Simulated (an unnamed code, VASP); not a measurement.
Two plane-wave programs on NbMo2S6

```
CELL_PARAMETERS angstrom
3.23979 0.00000 0.00000
-1.61989 2.80574 0.00000
0.00000 0.00000 22.51985
ATOMIC_POSITIONS crystal
Nb 0.00000 0.00000 0.00000
Mo 0.00000 0.00000 0.67051
Mo 0.00000 0.00000 0.32949
S 0.33333 0.66667 0.73909
S 0.33333 0.66667 0.07098
S 0.33333 0.66667 0.39809
S 0.33333 0.66667 0.92902
S 0.33333 0.66667 0.26091
S 0.33333 0.66667 0.60191
```

Alike in both runs: functional PBE; k mesh 12 × 12 × 2; occupations gaussian, width 0.1 eV; no spin polarisation.

The unnamed code relaxed the structure, and its values are those at the end. VASP's run is a single point on that final structure, the one shown.

|  | VASP | unnamed code |
| --- | --- | --- |
| version | VASP 6.6.1 | unnamed code |
| potentials or method | VASP PAW PBE potentials, release 64 (Nb_sv, Mo_sv, S), cutoff 520 eV | scalar-relativistic, plane waves, PAW |
| valence electrons in the cell | 77 | 77 |

```tsv
	VASP	unnamed code	unnamed code less VASP
gap on the k mesh at the Fermi level (eV)	none	none	-
pressure (GPa)	-0.2	0.0	+0.17
rms of the force components (eV/Å)	0.011	0.000	-0.0105
```

A gap of «none» marks a metal or a gap that the smearing closes.

Cost of the runs:

- unnamed code: 7.6 min of wall time on 1 thread of an Intel Xeon at 2.5 GHz (Skylake/Cascade Lake), started by `dft run input.yaml --threads 1 --pin off --max-ram 2560MiB --backend cpu --events-out ev --progress --plain --runs-dir out`.

Each time is that of a single run on a host shared with other jobs, which can slow it. The unnamed code's time covers its whole relaxation, of 7 steps. The unnamed code was a development build. These times show the scale of the cost.
